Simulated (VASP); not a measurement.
# BaTiO3 (Pm-3m) in VASP: single point with LDA

Aim: the single point of BaTiO3 with LDA.

Program: VASP 6.6.1. These are calculated values, not measurements. Logs are shortened: lines on timing, memory, paths and dates and some standing lists are left out, and cuts for length are marked.

### Step 1. The cell of the first run

It takes space group Pm-3m (No. 221, cubic). Conventional cell: a = 3.935 Å, b = 3.935 Å, c = 3.935 Å, α = 90.00°, β = 90.00°, γ = 90.00°. Within 3.7 Å of Ba (site symmetry m-3m) lie 12 O at 2.78 Å and 8 Ti at 3.41 Å. Within 2.6 Å of O (site symmetry 4/mmm) lie 2 Ti at 1.97 Å. Ti (site symmetry m-3m) has 6 O at 1.97 Å within 2.6 Å.

### Step 2. Single point, LDA

INCAR

```
ALGO     = Normal         # electronic algorithm
EDIFF    = 1E-6           # SCF threshold, eV
ENCUT    = 600            # plane-wave cutoff, eV
GGA      = CA             # functional
GGA_COMPAT= F            
ISIF     = 2              # what is computed and relaxed
ISMEAR   = 0              # smearing method
LASPH    = T              # aspherical terms in the spheres
LCHARG   = F              # write CHGCAR
LREAL    = F              # projectors in reciprocal space
LWAVE    = F              # write WAVECAR
NBANDS   = 28             # bands
NELM     = 120            # most SCF steps
PREC     = Accurate       # precision mode
SIGMA    = 0.1            # smearing width, eV
```

KPOINTS

```
k-points
0
Gamma
  4 4 4
```

POSCAR

```
BaTiO3
1.0
    3.9351221624      0.0000000000      0.0000000000
    0.0000000000      3.9351221624      0.0000000000
    0.0000000000      0.0000000000      3.9351221624
Ba O Ti
1 3 1
Direct
    0.0000000000      0.0000000000      0.0000000000
    0.5000000000      0.5000000000      0.0000000000
    0.0000000000      0.5000000000      0.5000000000
    0.5000000000      0.0000000000      0.5000000000
    0.5000000000      0.5000000000      0.5000000000
```

Potentials or basis: VASP PAW LDA potentials, release 64 (Ba_sv, O, Ti_sv).

Launch:

```bash
$ cat potpaw_LDA.64/Ba_sv/POTCAR potpaw_LDA.64/O/POTCAR potpaw_LDA.64/Ti_sv/POTCAR > POTCAR
$ mpirun -np 1 vasp_std > vasp.out
```

OUTCAR:

```text
EDIFF = 1E-6
   ENCUT = 600
   GGA = CA
   ISIF = 2
   ISMEAR = 0
   LASPH = T
   LREAL = F
   NELM = 120
   PREC = Accurate

 ion  position               nearest neighbor table
   1  0.000  0.000  0.000-   2 2.78   3 2.78   4 2.78   3 2.78   4 2.78   2 2.78   3 2.78   3 2.78
                             2 2.78   4 2.78   4 2.78   2 2.78   5 3.41   5 3.41   5 3.41   5 3.41
   2  0.500  0.500  0.000-   5 1.97   5 1.97   1 2.78   1 2.78   1 2.78   1 2.78
   3  0.000  0.500  0.500-   5 1.97   5 1.97   1 2.78   1 2.78   1 2.78   1 2.78
   4  0.500  0.000  0.500-   5 1.97   5 1.97   1 2.78   1 2.78   1 2.78   1 2.78
   5  0.500  0.500  0.500-   2 1.97   3 1.97   4 1.97   2 1.97   4 1.97   3 1.97   1 3.41   1 3.41
                             1 3.41   1 3.41   1 3.41   1 3.41   1 3.41   1 3.41

  LATTYP: Found a simple cubic cell.
 ALAT       =     3.9351221624

  Lattice vectors:

 A1 = (   3.9351221624,   0.0000000000,   0.0000000000)
 A2 = (   0.0000000000,   3.9351221624,   0.0000000000)
 A3 = (   0.0000000000,   0.0000000000,   3.9351221624)

Analysis of symmetry for initial positions (statically):
=====================================================================
 Subroutine PRICEL returns:
 Original cell was already a primitive cell.

 Routine SETGRP: Setting up the symmetry group for a
 simple cubic supercell.

 Subroutine GETGRP returns: Found 48 space group operations
 (whereof 48 operations were pure point group operations)
 out of a pool of 48 trial point group operations.

The static configuration has the point symmetry O_h .

Analysis of symmetry for dynamics (positions and initial velocities):
=====================================================================
 Subroutine PRICEL returns:
 Original cell was already a primitive cell.

 Routine SETGRP: Setting up the symmetry group for a
 simple cubic supercell.

 Subroutine GETGRP returns: Found 48 space group operations
 (whereof 48 operations were pure point group operations)
 out of a pool of 48 trial point group operations.

The dynamic configuration has the point symmetry O_h .

 Subroutine INISYM returns: Found 48 space group operations
 (whereof 48 operations are pure point group operations),
 and found     1 'primitive' translations

----------------------------------------------------------------------------------------
[... 83 lines left out ...]
   NELM   =    120;   NELMIN=  2; NELMDL= -5     # of ELM steps
   EDIFF  = 0.1E-05   stopping-criterion for ELM
   LREAL  =      F    real-space projection
   EDIFFG = 0.1E-04   stopping-criterion for IOM
   NSW    =      0    number of steps for IOM
   IBRION =     -1    ionic relax: 0-MD 1-quasi-New 2-CG
   NFREE  =      0    steps in history (QN), initial steepest desc. (CG)
   ISIF   =      2    stress and relaxation
   ISYM   =      2    0-nonsym 1-usesym 2-fastsym
   POTIM  = 0.5000    time-step for ionic-motion
   TEBEG  =    0.0;   TEEND  =   0.0 temperature during run
   PSTRESS=    0.0 pullay stress
   NELECT =      40.0000    total number of electrons
   NUPDOWN=      -1.0000    fix difference up-down
   EMIN   =  10.00;   EMAX   =-10.00  energy-range for DOS
   EFERMI =   0.00;   METHOD = LEGACY
   ISMEAR =     0;   SIGMA  =   0.10  broadening in eV -4-tet -1-fermi 0-gaus
   EFERMI_NEDOS =   21; number of points for ismear=-14 and -15
   IALGO  =     38    algorithm
   IMIX   =      4    mixing-type and parameters
     AMIX     =   0.40;   BMIX     =  1.00
     AMIX_MAG =   1.60;   BMIX_MAG =  1.00
  volume/ion in A,a.u.               =      12.19        82.24
  Fermi-wavevector in a.u.,A,eV,Ry     =   1.422776  2.688657 27.542168  2.024292
  Thomas-Fermi vector in A             =   2.543444
   LORBIT       =      0    0 simple, 1 ext, 2 COOP (PROOUT), +10 PAW based schemes
   GGA     = CA    functional components
   LHFCALC =     F    Hartree Fock is set to
   AEXX    =    0.0000 exact exchange contribution
   IVDW    =     0    specifies the selected vdW correction
   LEPSILON=     F    determine dielectric tensor
   LRPA    =     F    only Hartree local field effects (RPA)
 non-spin polarized calculation
 Gauss-broadening in eV      SIGMA  =   0.10
  energy-cutoff  :      600.00
  volume of cell :       60.94
 maximum number of plane-waves:      2048
 NGX is ok and might be reduce to    32
   NGX = 15   NGY = 15   NGZ = 15

 number of electron      39.9999974 magnetization

 Free energy of the ion-electron system (eV)
  ---------------------------------------------------
  ext. energy  EPLUGINS =         0.00000000
  ---------------------------------------------------
  free energy    TOTEN  =       -44.13835710 eV

  energy without entropy =      -44.13835710  energy(sigma->0) =      -44.13835710

 E-fermi :   4.4628     XC(G=0): -11.9998

 val. band max:        3.9363480251   @ k =   0.5000   0.5000   0.5000
 cond. band min:       5.6678125110   @ k =   0.0000   0.0000   0.0000
 fundamental gap:      1.7314644859
 Fermi energy:         4.4627823922

 k-point     1 :       0.0000    0.0000    0.0000
  band No.  band energies     occupation
      1     -51.7619      2.00000
      2     -28.4070      2.00000
      3     -28.4070      2.00000
      4     -28.4070      2.00000
      5     -20.6232      2.00000
      6     -12.7564      2.00000
[... 299 lines left out ...]
     27      12.1851      0.00000
     28      12.1851      0.00000

------------------------ aborting loop because EDIFF is reached ----------------------------------------

  FORCE on cell =-STRESS in cart. coord.  units (eV):
  Direction    XX          YY          ZZ          XY          YZ          ZX
  --------------------------------------------------------------------------------------
  -------------------------------------------------------------------------------------
  Total        0.8870971      0.8870971      0.8870971     -0.0000000      0.0000000     -0.0000000
  in kB       23.3242188     23.3242188     23.3242188     -0.0000000      0.0000000     -0.0000000
  external PRESSURE =      23.3242188 kB  Pullay stress =       0.0000000 kB

 VOLUME and BASIS-vectors are now :
 -----------------------------------------------------------------------------
  energy-cutoff  :      600.00
  volume of cell :       60.94
      direct lattice vectors                 reciprocal lattice vectors
     3.935122162  0.000000000  0.000000000     0.254121717  0.000000000  0.000000000
     0.000000000  3.935122162  0.000000000     0.000000000  0.254121717  0.000000000
     0.000000000  0.000000000  3.935122162     0.000000000  0.000000000  0.254121717

 POSITION                                       TOTAL-FORCE (eV/Angst)
 -----------------------------------------------------------------------------------
      0.00000      0.00000      0.00000         0.000000      0.000000      0.000000
      1.96756      1.96756      0.00000         0.000000      0.000000      0.000000
      0.00000      1.96756      1.96756         0.000000      0.000000      0.000000
      1.96756      0.00000      1.96756         0.000000      0.000000      0.000000
      1.96756      1.96756      1.96756         0.000000      0.000000      0.000000
 -----------------------------------------------------------------------------------
    total drift:                                0.000000     -0.000000     -0.000000

  FREE ENERGIE OF THE ION-ELECTRON SYSTEM (eV)
  ---------------------------------------------------
  free  energy   TOTEN  =       -44.1383571027 eV

  energy  without entropy=      -44.1383571027  energy(sigma->0) =      -44.13835710
```

stdout:

```text
POSCAR found type information on POSCAR BaO Ti
 POSCAR found :  3 types and       5 ions
 scaLAPACK will be used
 LDA part: xc-table for (Slater(with rela. corr.)+CA(PZ))
 , standard interpolation
 POSCAR, INCAR and KPOINTS ok, starting setup
 FFT: planning ... GRIDC
 FFT: planning ... GRID_SOFT
 FFT: planning ... GRID
 WAVECAR not read
 entering main loop
```

Run time: 16 s. Hardware: 1 thread of Intel Xeon (Emerald Rapids), shared host; peak memory 0.17 GiB.

What came out:

```yaml
Free_energy: -44.1384 eV
Pressure: 2.3 GPa
Band_gap_on_the_k_mesh: 1.73 eV (least direct gap 1.82 eV)
```

Caveat: spin-orbit coupling is left out, which moves the levels of the heavy elements. A k mesh can miss the band edges.
